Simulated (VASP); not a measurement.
# HfO2 in VASP: notebook

Runs on HfO2. Level: PBE+D3(BJ). Tasks: single point.

Everything below comes from runs of VASP 6.6.1. Logs are shortened: lines on timing, memory, paths and dates and some standing lists are left out, and cuts for length are marked.

### 1 The cell of the first run

The cell holds a slab with vacuum, 3 atoms: a = 3.156 Å, b = 3.156 Å, c = 32.000 Å, α = 90.00°, β = 90.00°, γ = 120.00°.

### 2 Single point, PBE+D3(BJ)

The input, INCAR:

```
SYSTEM = HfO2
PREC     = Accurate       ! precision mode
ENCUT    = 520            ! plane-wave cutoff, eV
EDIFF    = 1E-6           ! SCF threshold, eV
ISMEAR   = 0              ! smearing method
SIGMA    = 0.02           ! smearing width, eV
LREAL    = .FALSE.        ! projectors in reciprocal space
LASPH    = .TRUE.         ! aspherical terms in the spheres
NELM     = 120            ! most SCF steps
ALGO     = Normal         ! electronic algorithm
ISIF     = 2              ! what is computed and relaxed
LWAVE    = .FALSE.        ! write WAVECAR
LCHARG   = .FALSE.        ! write CHGCAR
LDIPOL   = .TRUE.       
IDIPOL   = 3            
DIPOL    = 0.5 0.5 0.500
GGA      = PE             ! functional
IVDW     = 12             ! dispersion correction
NBANDS   = 18             ! bands
GGA_COMPAT= .FALSE.      
NELMDL   = -8
```

The input, KPOINTS:

```
Automatic mesh
0
G
  9 9 1
  0 0 0
```

The input, POSCAR:

```
HfO2
1.0
    3.1560000000      0.0000000000      0.0000000000
   -1.5780000000      2.7331761743      0.0000000000
    0.0000000000      0.0000000000     32.0000000000
Hf O
1 2
Direct
    0.0000000000      0.0000000000      0.5000000000
    0.3333333333      0.6666666667      0.5283125000
    0.6666666667      0.3333333333      0.4716875000
```

Potentials or basis: VASP PAW PBE potentials, release 64 (Hf_pv, O).

Launch:

```
$ cat potpaw_PBE.64/Hf_pv/POTCAR potpaw_PBE.64/O/POTCAR > POTCAR
$ mpirun -np 1 vasp_std > vasp.out
```

OUTCAR:

```text
SYSTEM = HfO2
   PREC = Accurate
   ENCUT = 520
   EDIFF = 1E-6
   ISMEAR = 0
   LREAL = .FALSE.
   LASPH = .TRUE.
   NELM = 120
   ISIF = 2
   GGA = PE
   IVDW = 12
   NELMDL = -8
 IVDW          = 12

 ion  position               nearest neighbor table
   1  0.000  0.000  0.500-   2 2.03   3 2.03   2 2.03   3 2.03   3 2.03   2 2.03
   2  0.333  0.667  0.528-   1 2.03   1 2.03   1 2.03
   3  0.667  0.333  0.472-   1 2.03   1 2.03   1 2.03

  LATTYP: Found a hexagonal cell.
 ALAT       =     3.1560000000
 C/A-ratio  =    10.1394169835

  Lattice vectors:

 A1 = (   3.1560000000,   0.0000000000,   0.0000000000)
 A2 = (  -1.5780000000,   2.7331761743,   0.0000000000)
 A3 = (   0.0000000000,   0.0000000000,  32.0000000000)

Analysis of symmetry for initial positions (statically):
=====================================================================
 Subroutine PRICEL returns:
 Original cell was already a primitive cell.

 Routine SETGRP: Setting up the symmetry group for a
 hexagonal supercell.

 Subroutine GETGRP returns: Found 12 space group operations
 (whereof 12 operations were pure point group operations)
 out of a pool of 24 trial point group operations.

The static configuration has the point symmetry D_3d.

Analysis of symmetry for dynamics (positions and initial velocities):
=====================================================================
 Subroutine PRICEL returns:
 Original cell was already a primitive cell.

 Routine SETGRP: Setting up the symmetry group for a
 hexagonal supercell.

 Subroutine GETGRP returns: Found 12 space group operations
 (whereof 12 operations were pure point group operations)
 out of a pool of 24 trial point group operations.

The dynamic configuration has the point symmetry D_3d.

 Subroutine INISYM returns: Found 12 space group operations
 (whereof 12 operations are pure point group operations),
 and found     1 'primitive' translations

----------------------------------------------------------------------------------------

                                     Primitive cell

  volume of cell :     276.0289

  direct lattice vectors                    reciprocal lattice vectors
     3.156000000  0.000000000  0.000000000     0.316856781  0.182937348  0.000000000
    -1.578000000  2.733176174  0.000000000     0.000000000  0.365874695  0.000000000
     0.000000000  0.000000000 32.000000000     0.000000000  0.000000000  0.031250000

  length of vectors
     3.156000000  3.156000000 32.000000000     0.365874695  0.365874695  0.031250000

  position of ions in fractional coordinates (direct lattice)
     0.000000000  0.000000000  0.500000000
     0.333333333  0.666666667  0.528312500
     0.666666667  0.333333333  0.471687500

  ion indices of the primitive-cell ions
   primitive index   ion index
                 1           1
                 2           2
                 3           3

----------------------------------------------------------------------------------------

 KPOINTS: Automatic mesh

Automatic generation of k-mesh.
 Grid dimensions read from file:
 generate k-points for:    9    9    1

 Generating k-lattice:

  Cartesian coordinates                     Fractional coordinates (reciprocal lattice)
     0.035206309  0.020326372  0.000000000     0.111111111  0.000000000  0.000000000
     0.000000000  0.040652744  0.000000000     0.000000000  0.111111111  0.000000000
     0.000000000  0.000000000  0.031250000     0.000000000  0.000000000  1.000000000

  Length of vectors
     0.040652744  0.040652744  0.031250000

  Shift w.r.t. Gamma in fractional coordinates (k-lattice)
     0.000000000  0.000000000  0.000000000

 Subroutine IBZKPT returns following result:
 ===========================================

 Found     12 irreducible k-points:

 Following reciprocal coordinates:
            Coordinates               Weight
  0.000000  0.000000  0.000000      1.000000
  0.111111  0.000000  0.000000      6.000000
  0.222222  0.000000  0.000000      6.000000
  0.333333  0.000000  0.000000      6.000000
  0.444444  0.000000  0.000000      6.000000
  0.111111  0.111111  0.000000      6.000000
  0.222222  0.111111  0.000000     12.000000
  0.333333  0.111111  0.000000     12.000000
  0.444444  0.111111  0.000000      6.000000
  0.222222  0.222222  0.000000      6.000000
  0.333333  0.222222  0.000000     12.000000
  0.333333  0.333333  0.000000      2.000000
   k-points           NKPTS =     12   k-points in BZ     NKDIM =     12   number of bands    NBANDS=     18
   number of dos      NEDOS =    301   number of ions     NIONS =      3
   total plane-waves  NPLWV = 138240
   dimension x,y,z NGX =    24 NGY =   24 NGZ =  240
   dimension x,y,z NGXF=    48 NGYF=   48 NGZF=  480
   ions per type =               1   2
   NGX,Y,Z   is equivalent  to a cutoff of  12.64, 12.64, 12.47 a.u.
   NGXF,Y,Z  is equivalent  to a cutoff of  25.28, 25.28, 24.94 a.u.
 SYSTEM =  HfO2
   PREC   = accura    normal or accurate (medium, high low for compatibility)
   ISTART =      0    job   : 0-new  1-cont  2-samecut
   ICHARG =      2    charge: 1-file 2-atom 10-const
   ISPIN  =      1    spin polarized calculation?
   LNONCOLLINEAR =      F non collinear calculations
   LSORBIT =      F    spin-orbit coupling
   LASPH  =      T    aspherical Exc in radial PAW
   ENCUT  =  520.0 eV  38.22 Ry    6.18 a.u.   5.87  5.87 59.50*2*pi/ulx,y,z
   NELM   =    120;   NELMIN=  2; NELMDL= -8     # of ELM steps
   EDIFF  = 0.1E-05   stopping-criterion for ELM
   LREAL  =      F    real-space projection
   EDIFFG = 0.1E-04   stopping-criterion for IOM
   NSW    =      0    number of steps for IOM
   IBRION =     -1    ionic relax: 0-MD 1-quasi-New 2-CG
   NFREE  =      0    steps in history (QN), initial steepest desc. (CG)
   ISIF   =      2    stress and relaxation
   ISYM   =      2    0-nonsym 1-usesym 2-fastsym
   POTIM  = 0.5000    time-step for ionic-motion
   TEBEG  =    0.0;   TEEND  =   0.0 temperature during run
   PSTRESS=    0.0 pullay stress
   NELECT =      22.0000    total number of electrons
   NUPDOWN=      -1.0000    fix difference up-down
   EMIN   =  10.00;   EMAX   =-10.00  energy-range for DOS
   EFERMI =   0.00;   METHOD = LEGACY
   ISMEAR =     0;   SIGMA  =   0.02  broadening in eV -4-tet -1-fermi 0-gaus
   EFERMI_NEDOS =   21; number of points for ismear=-14 and -15
   IALGO  =     38    algorithm
   IMIX   =      4    mixing-type and parameters
     AMIX     =   0.40;   BMIX     =  1.00
     AMIX_MAG =   1.60;   BMIX_MAG =  1.00
  volume/ion in A,a.u.               =      92.01       620.91
  Fermi-wavevector in a.u.,A,eV,Ry     =   0.704527  1.331363  6.753361  0.496358
  Thomas-Fermi vector in A             =   1.789792
   LORBIT       =      0    0 simple, 1 ext, 2 COOP (PROOUT), +10 PAW based schemes
   GGA     = PE    functional components
   LHFCALC =     F    Hartree Fock is set to
   AEXX    =    0.0000 exact exchange contribution
   IVDW    =    12    specifies the selected vdW correction
   LEPSILON=     F    determine dielectric tensor
   LRPA    =     F    only Hartree local field effects (RPA)
 non-spin polarized calculation
 Gauss-broadening in eV      SIGMA  =   0.02
  energy-cutoff  :      520.00
  volume of cell :      276.03
 maximum number of plane-waves:      7476
 NGX is ok and might be reduce to    24
   NGX = 11   NGY = 11   NGZ =119

 dipolmoment           0.000000      0.000000      0.000000 electrons x Angstroem

 number of electron      21.9999999 magnetization

 dipolmoment           0.000000      0.000000     -0.000000 electrons x Angstroem

 Free energy of the ion-electron system (eV)
  ---------------------------------------------------
  ext. energy  EPLUGINS =         0.00000000
  ---------------------------------------------------
  free energy    TOTEN  =       -29.56954574 eV

  energy without entropy =      -29.56954574  energy(sigma->0) =      -29.56954574

 E-fermi :  -6.3921     XC(G=0):  -1.7741

 val. band max:       -6.4807222755   @ k =   0.2222   0.1111   0.0000
 cond. band min:      -1.1220448337   @ k =   0.3333   0.3333   0.0000
 fundamental gap:      5.3586774418
 Fermi energy:        -6.3921152154

 k-point     1 :       0.0000    0.0000    0.0000
  band No.  band energies     occupation
      1     -35.1096      2.00000
      2     -34.5279      2.00000
      3     -34.5279      2.00000
      4     -23.9876      2.00000
      5     -21.6042      2.00000
      6     -10.5699      2.00000
[... 10 lines left out ...]
     17       1.3461      0.00000
     18       1.4742      0.00000

 k-point     2 :       0.1111    0.0000    0.0000
  band No.  band energies     occupation
      1     -35.0810      2.00000
      2     -34.6800      2.00000
      3     -34.5529      2.00000
      4     -23.7256      2.00000
      5     -21.7740      2.00000
      6     -10.4533      2.00000
[... 10 lines left out ...]
     17       1.5607      0.00000
     18       1.7098      0.00000

 k-point     3 :       0.2222    0.0000    0.0000
  band No.  band energies     occupation
      1     -35.0601      2.00000
      2     -34.9865      2.00000
      3     -34.6156      2.00000
      4     -23.1355      2.00000
      5     -22.1150      2.00000
      6     -10.2198      2.00000
[... 10 lines left out ...]
     17       2.2730      0.00000
     18       2.4224      0.00000

 k-point     4 :       0.3333    0.0000    0.0000
  band No.  band energies     occupation
      1     -35.4200      2.00000
      2     -34.9126      2.00000
      3     -34.6858      2.00000
      4     -22.9636      2.00000
      5     -21.9708      2.00000
      6     -10.5297      2.00000
[... 123 lines left out ...]
      4     -22.5527      2.00000
      5     -22.2300      2.00000
      6     -10.0400      2.00000
[... 10 lines left out ...]
     17       4.2291      0.00000
     18       4.3628      0.00000

 k-point    11 :       0.3333    0.2222    0.0000
  band No.  band energies     occupation
      1     -35.4925      2.00000
      2     -35.0458      2.00000
      3     -34.8321      2.00000
      4     -22.6456      2.00000
      5     -21.9571      2.00000
      6     -10.2791      2.00000
[... 10 lines left out ...]
     17       5.2170      0.00000
     18       5.6896      0.00000

 k-point    12 :       0.3333    0.3333    0.0000
  band No.  band energies     occupation
      1     -35.3106      2.00000
      2     -35.3106      2.00000
      3     -34.8207      2.00000
      4     -22.2702      2.00000
      5     -22.2702      2.00000
      6      -9.5991      2.00000
[... 10 lines left out ...]
     17       5.7693      0.00000
     18       6.6542      0.00000

------------------------ aborting loop because EDIFF is reached ----------------------------------------

 vacuum level on the upper side and lower side of the slab       (xc-potential included)        -0.007        -0.007

 Edisp (eV)   -0.34286

 E8    (eV) :    -0.1552

  FORCE on cell =-STRESS in cart. coord.  units (eV):
  Direction    XX          YY          ZZ          XY          YZ          ZX
  --------------------------------------------------------------------------------------
  -------------------------------------------------------------------------------------
  Total       5.99549     5.99549     3.45765    -0.00000    -0.00000     0.00000
  in kB      34.80011    34.80011    20.06952    -0.00000    -0.00000     0.00000
  external pressure =       29.89 kB  Pullay stress =        0.00 kB

 VOLUME and BASIS-vectors are now :
 -----------------------------------------------------------------------------
  energy-cutoff  :      520.00
  volume of cell :      276.03
      direct lattice vectors                 reciprocal lattice vectors
     3.156000000  0.000000000  0.000000000     0.316856781  0.182937348  0.000000000
    -1.578000000  2.733176174  0.000000000     0.000000000  0.365874695  0.000000000
     0.000000000  0.000000000 32.000000000     0.000000000  0.000000000  0.031250000

 POSITION                                       TOTAL-FORCE (eV/Angst)
 -----------------------------------------------------------------------------------
      0.00000      0.00000     16.00000        -0.000000     -0.000000      0.000000
     -0.00000      1.82212     16.90600         0.000000      0.000000      1.935477
      1.57800      0.91106     15.09400         0.000000     -0.000000     -1.935477
 -----------------------------------------------------------------------------------
    total drift:                                0.000000      0.000000     -0.000000

  FREE ENERGIE OF THE ION-ELECTRON SYSTEM (eV)
  ---------------------------------------------------
  free  energy   TOTEN  =       -29.9124063188 eV

  energy  without entropy=      -29.9124063188  energy(sigma->0) =      -29.91240632

 vacuum level on the upper side and lower side of the slab         1.257         1.257
```

Wall time 50 s (1 thread of Intel Xeon 8481C, shared host); peak memory 0.4 GiB.

What came out:

```yaml
Free_energy: -29.9124 eV
Largest_force: 1.935 eV/Å
Band_gap_on_the_k_mesh: 5.36 eV (least direct gap 5.68 eV)
Dispersion_energy_per_atom: -0.114 eV
```

Forces in eV/Å, atoms in the order of the input:
```
Hf   0.000  0.000  0.000
O    0.000  0.000  1.935
O    0.000  0.000 -1.935
```

Caveat: spin-orbit coupling is left out, which moves the levels of the heavy elements.

### 3 Single point, PBE+D3(BJ)

This run uses another cell than the first one.

The input, INCAR:

```
ALGO     = Normal         # electronic algorithm
DIPOL    = 0.5 0.5 0.500
EDIFF    = 1E-6           # SCF threshold, eV
ENCUT    = 520            # plane-wave cutoff, eV
GGA      = PE             # functional
GGA_COMPAT= F            
IDIPOL   = 3            
ISIF     = 2              # what is computed and relaxed
ISMEAR   = 0              # smearing method
IVDW     = 12             # dispersion correction
LASPH    = T              # aspherical terms in the spheres
LCHARG   = F              # write CHGCAR
LDIPOL   = T            
LREAL    = F              # projectors in reciprocal space
LWAVE    = F              # write WAVECAR
NBANDS   = 18             # bands
NELM     = 120            # most SCF steps
NELMDL   = -8           
PREC     = Accurate       # precision mode
SIGMA    = 0.02           # smearing width, eV
```

The input, KPOINTS:

```
k-points
0
Gamma
  9 9 1
```

The input, POSCAR:

```
HfO2
1.0
    3.3290000000      0.0000000000      0.0000000000
   -1.6645000000      2.8829985692      0.0000000000
    0.0000000000      0.0000000000     32.0000000000
Hf O
1 2
Direct
    0.0000000000      0.0000000000      0.5000000000
    0.3333333333      0.6666666667      0.5304218750
    0.6666666667      0.3333333333      0.4695781250
```

Potentials or basis: VASP PAW PBE potentials, release 64 (Hf_pv, O).

Launch:

```
$ cat potpaw_PBE.64/Hf_pv/POTCAR potpaw_PBE.64/O/POTCAR > POTCAR
$ mpirun -np 1 vasp_std > vasp.out
```

Wall time 1.9 min (1 thread of Intel Xeon (Emerald Rapids), shared host); peak memory 0.47 GiB.

Results (log left out):

| Quantity | Value |
| --- | --- |
| Free energy | -30.0186 eV |
| Largest force | 0.796 eV/Å |
| Band gap on the k mesh | 4.65 eV (least direct gap 4.82 eV) |
| Dispersion energy per atom | -0.101 eV |

Forces on the atoms (eV/Å):
```
Hf   0.000  0.000  0.000
O    0.000  0.000 -0.796
O    0.000  0.000  0.796
```

Levels at points of the mesh, in eV from the valence-band top:
| k point | band 7 | band 8 | band 9 | band 10 | band 11 | band 12 | band 13 | band 14 | band 15 | band 16 |
| --- | --- | --- | --- | --- | --- | --- | --- | --- | --- | --- |
| (0.00, 0.00, 0.00) | -3.36 | -2.94 | -0.53 | -0.27 | -0.27 | 4.85 | 4.85 | 5.07 | 7.21 | 7.23 |

Caveat: spin-orbit coupling is left out, which moves the levels of the heavy elements.

[end of part 1 of 2]
